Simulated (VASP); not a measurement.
# MnO (rock salt type) (Fm-3m) in VASP: single point with PBE

Aim: the single point of MnO (rock salt type) with PBE.

All numbers are computed with VASP 6.6.1; they aren't measurements. Logs are shortened: lines on timing, memory, paths and dates and some standing lists are left out, and cuts for length are marked.

### 1 The cell of the first run

It takes space group Fm-3m (No. 225, cubic). The conventional cell has a = 4.185 Å, b = 4.185 Å, c = 4.185 Å, α = 90.00°, β = 90.00°, γ = 90.00°. Mn (site symmetry m-3m) has 6 O at 2.09 Å within 2.8 Å. O (site symmetry m-3m) has 6 Mn at 2.09 Å within 2.8 Å.

### 2 Single point, PBE

The input, INCAR:

```
  ALGO = Normal
  EDIFF = 1E-6
  ENCUT = 600
  GGA = PE
  GGA_COMPAT = False
  ISIF = 2
  ISMEAR = -1
  LASPH = True
  LCHARG = False
  LREAL = False
  LWAVE = False
  NBANDS = 16
  NELM = 120
  PREC = Accurate
  SIGMA = 0.06122561905347299
```

The input, KPOINTS:

```
k-points
0
Gamma
  16 16 16
```

The input, POSCAR:

```
MnO
1.0
    0.0000000000      2.0927243553      2.0927243553
    2.0927243553      0.0000000000      2.0927243553
    2.0927243553      2.0927243553      0.0000000000
Mn O
1 1
Direct
    0.0000000000      0.0000000000      0.0000000000
    0.5000000000      0.5000000000      0.5000000000
```

Potentials or basis: VASP PAW PBE potentials, release 64 (Mn_pv, O).

Command:

```bash
$ cat potpaw_PBE.64/Mn_pv/POTCAR potpaw_PBE.64/O/POTCAR > POTCAR
$ mpirun -np 1 vasp_std > vasp.out
```

OUTCAR:

```text
EDIFF = 1E-6
   ENCUT = 600
   GGA = PE
   ISIF = 2
   ISMEAR = -1
   LASPH = True
   LREAL = False
   NELM = 120
   PREC = Accurate

 ion  position               nearest neighbor table
   1  0.000  0.000  0.000-   2 2.09   2 2.09   2 2.09   2 2.09   2 2.09   2 2.09
   2  0.500  0.500  0.500-   1 2.09   1 2.09   1 2.09   1 2.09   1 2.09   1 2.09

  LATTYP: Found a face centered cubic cell.
 ALAT       =     4.1854487106

  Lattice vectors:

 A1 = (   0.0000000000,   2.0927243553,   2.0927243553)
 A2 = (   2.0927243553,   0.0000000000,   2.0927243553)
 A3 = (   2.0927243553,   2.0927243553,   0.0000000000)

Analysis of symmetry for initial positions (statically):
=====================================================================
 Subroutine PRICEL returns:
 Original cell was already a primitive cell.

 Routine SETGRP: Setting up the symmetry group for a
 face centered cubic supercell.

 Subroutine GETGRP returns: Found 48 space group operations
 (whereof 48 operations were pure point group operations)
 out of a pool of 48 trial point group operations.

The static configuration has the point symmetry O_h .

Analysis of symmetry for dynamics (positions and initial velocities):
=====================================================================
 Subroutine PRICEL returns:
 Original cell was already a primitive cell.

 Routine SETGRP: Setting up the symmetry group for a
 face centered cubic supercell.

 Subroutine GETGRP returns: Found 48 space group operations
 (whereof 48 operations were pure point group operations)
 out of a pool of 48 trial point group operations.

The dynamic configuration has the point symmetry O_h .

 Subroutine INISYM returns: Found 48 space group operations
 (whereof 48 operations are pure point group operations),
 and found     1 'primitive' translations

----------------------------------------------------------------------------------------

                                     Primitive cell

  volume of cell :      18.3302

  direct lattice vectors                    reciprocal lattice vectors
     0.000000000  2.092724355  2.092724355    -0.238923009  0.238923009  0.238923009
     2.092724355  0.000000000  2.092724355     0.238923009 -0.238923009  0.238923009
     2.092724355  2.092724355  0.000000000     0.238923009  0.238923009 -0.238923009

  length of vectors
     2.959559166  2.959559166  2.959559166     0.413826791  0.413826791  0.413826791

  position of ions in fractional coordinates (direct lattice)
[... 72 lines left out ...]
   ICHARG =      2    charge: 1-file 2-atom 10-const
   ISPIN  =      1    spin polarized calculation?
   LNONCOLLINEAR =      F non collinear calculations
   LSORBIT =      F    spin-orbit coupling
   LASPH  =      T    aspherical Exc in radial PAW
   ENCUT  =  600.0 eV  44.10 Ry    6.64 a.u.   5.91  5.91  5.91*2*pi/ulx,y,z
   NELM   =    120;   NELMIN=  2; NELMDL= -5     # of ELM steps
   EDIFF  = 0.1E-05   stopping-criterion for ELM
   LREAL  =      F    real-space projection
   EDIFFG = 0.1E-04   stopping-criterion for IOM
   NSW    =      0    number of steps for IOM
   IBRION =     -1    ionic relax: 0-MD 1-quasi-New 2-CG
   NFREE  =      0    steps in history (QN), initial steepest desc. (CG)
   ISIF   =      2    stress and relaxation
   ISYM   =      2    0-nonsym 1-usesym 2-fastsym
   POTIM  = 0.5000    time-step for ionic-motion
   TEBEG  =    0.0;   TEEND  =   0.0 temperature during run
   PSTRESS=    0.0 pullay stress
   NELECT =      19.0000    total number of electrons
   NUPDOWN=      -1.0000    fix difference up-down
   EMIN   =  10.00;   EMAX   =-10.00  energy-range for DOS
   EFERMI =   0.00;   METHOD = LEGACY
   ISMEAR =    -1;   SIGMA  =   0.06  broadening in eV -4-tet -1-fermi 0-gaus
   EFERMI_NEDOS =   21; number of points for ismear=-14 and -15
   IALGO  =     38    algorithm
   IMIX   =      4    mixing-type and parameters
     AMIX     =   0.40;   BMIX     =  1.00
     AMIX_MAG =   1.60;   BMIX_MAG =  1.00
  volume/ion in A,a.u.               =       9.17        61.85
  Fermi-wavevector in a.u.,A,eV,Ry     =   1.656802  3.130902 37.347906  2.744994
  Thomas-Fermi vector in A             =   2.744664
   LORBIT       =      0    0 simple, 1 ext, 2 COOP (PROOUT), +10 PAW based schemes
   GGA     = PE    functional components
   LHFCALC =     F    Hartree Fock is set to
   AEXX    =    0.0000 exact exchange contribution
   IVDW    =     0    specifies the selected vdW correction
   LEPSILON=     F    determine dielectric tensor
   LRPA    =     F    only Hartree local field effects (RPA)
 non-spin polarized calculation
  energy-cutoff  :      600.00
  volume of cell :       18.33
 maximum number of plane-waves:       622
   NGX = 11   NGY = 11   NGZ = 11

 number of electron      19.0000006 magnetization

 Free energy of the ion-electron system (eV)
  ---------------------------------------------------
  ext. energy  EPLUGINS =         0.00000000
  ---------------------------------------------------
  free energy    TOTEN  =       -14.84452778 eV

  energy without entropy =      -14.77371970  energy(sigma->0) =      -14.80912374

 E-fermi :   9.4503     XC(G=0): -13.0607

 val. band max:        9.4462936125   @ k =   0.3125   0.2500   0.0000
 cond. band min:       9.4545154836   @ k =   0.4375   0.3125   0.0000
 fundamental gap:      0.0082218712
 Fermi energy:         9.4502807673

 k-point     1 :       0.0000    0.0000    0.0000
  band No.  band energies     occupation
      1     -38.7738      2.00000
      2     -38.7737      2.00000
      3     -38.7737      2.00000
      4     -12.2729      2.00000
      5       4.9253      2.00000
      6       4.9253      2.00000
[... 433 lines left out ...]
      3     -38.7744      2.00000
      4     -12.1551      2.00000
      5       4.1749      2.00000
      6       4.5195      2.00000
[... 8 lines left out ...]
     15      27.5577      0.00000
     16      28.5039      0.00000

 [... further k-points ...]
[... 5 lines left out ...]
  --------------------------------------------------------------------------------------
  -------------------------------------------------------------------------------------
  Total       -1.3771625     -1.3771625     -1.3771625      0.0000000     -0.0000000      0.0000000
  in kB     -120.3731672   -120.3731672   -120.3731672      0.0000000     -0.0000000      0.0000000
  external PRESSURE =    -120.3731672 kB  Pullay stress =       0.0000000 kB

 VOLUME and BASIS-vectors are now :
 -----------------------------------------------------------------------------
  energy-cutoff  :      600.00
  volume of cell :       18.33
      direct lattice vectors                 reciprocal lattice vectors
     0.000000000  2.092724355  2.092724355    -0.238923009  0.238923009  0.238923009
     2.092724355  0.000000000  2.092724355     0.238923009 -0.238923009  0.238923009
     2.092724355  2.092724355  0.000000000     0.238923009  0.238923009 -0.238923009

 POSITION                                       TOTAL-FORCE (eV/Angst)
 -----------------------------------------------------------------------------------
      0.00000      0.00000      0.00000        -0.000000      0.000000      0.000000
      2.09272      2.09272      2.09272         0.000000     -0.000000     -0.000000
 -----------------------------------------------------------------------------------
    total drift:                                0.000000     -0.000000     -0.000000

  FREE ENERGIE OF THE ION-ELECTRON SYSTEM (eV)
  ---------------------------------------------------
  free  energy   TOTEN  =       -14.8445277834 eV

  energy  without entropy=      -14.7737196958  energy(sigma->0) =      -14.80912374
```

Wall time 23 s (1 thread of Intel Xeon 8481C, shared host); peak memory 0.17 GiB.

Results:

```yaml
Free_energy: -14.8445 eV
Pressure: -12.0 GPa
Band_gap_on_the_k_mesh: zero (an odd number of electrons rules out a gap without spin polarisation)
```

Levels at points of the mesh, in eV from the Fermi level:
```
           k point  band 6  band 7  band 8  band 9  band 10  band 11  band 12  band 13  band 14  band 15
(0.00, 0.00, 0.00)   -4.52   -4.52   -1.57   -1.57    -1.57    -0.84    -0.84     1.28    15.36    18.97
(0.50, 0.00, 0.00)   -6.70   -6.70   -0.21   -0.21     0.02     2.23     2.23     4.79    10.20    14.19
(0.50, 0.50, 0.00)   -5.63   -5.63   -3.18   -0.19     0.25     0.25     0.43     7.67     9.48    12.75
```

Caveat: the cell stands under tension; an odd number of electrons without spin polarisation forces a metal; a magnetic or distorted state may lie lower; the run has no spin polarisation; semilocal functionals often make such compounds metallic where correlation or magnetic order opens a gap, which also shifts bond lengths.
